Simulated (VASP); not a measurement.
Wanted: the native input for a VASP 6.6.1 run.

```yaml
Task: single point
Functional: LDA
Potentials_or_basis: VASP PAW LDA potentials, release 64 (Pb_d, S)
Cutoff: 500 eV
k_mesh: 6 × 6 × 6
Occupations: gaussian, width 0.1 eV
Spin: no spin polarisation
Dipole_correction: no
Further_INCAR_settings: ALGO = Normal; EDIFF = 1e-06; NBANDS = 17
```

The structure of PbS lies in POSCAR:

```
PbS
1.0
    0.0000000000      2.9880867000      2.9880867000
    2.9880867000      0.0000000000      2.9880867000
    2.9880867000      2.9880867000      0.0000000000
Pb S
1 1
Direct
    0.5000000000      0.5000000000      0.5000000000
    0.0000000000      0.0000000000      0.0000000000
```

One way to write it, as run:

INCAR

```
SYSTEM = PbS
PREC = Accurate ; ENCUT = 500
EDIFF = 1E-6 ; ISMEAR = 0
SIGMA = 0.1 ; LREAL = .FALSE.
LASPH = .TRUE. ; NELM = 120
ALGO = Normal ; ISIF = 2
LWAVE = .FALSE. ; LCHARG = .FALSE.
GGA = CA ; NBANDS = 17
GGA_COMPAT = .FALSE.
```

KPOINTS

```
Automatic mesh
0
G
  6 6 6
  0 0 0
```

Potentials or basis: VASP PAW LDA potentials, release 64 (Pb_d, S).

Launch:

```console
$ cat potpaw_LDA.64/Pb_d/POTCAR potpaw_LDA.64/S/POTCAR > POTCAR
$ mpirun -np 1 vasp_std > vasp.out
```

It gave:

- Pressure: -3.7 GPa
- Band gap on the k mesh: 0.29 eV

Caveat: the cell stands under tension; spin-orbit coupling is left out, which moves the levels of the heavy elements.

Wall time 18 s on 1 thread of Intel Xeon 8481C, on a shared host, peak memory 0.15 GiB.
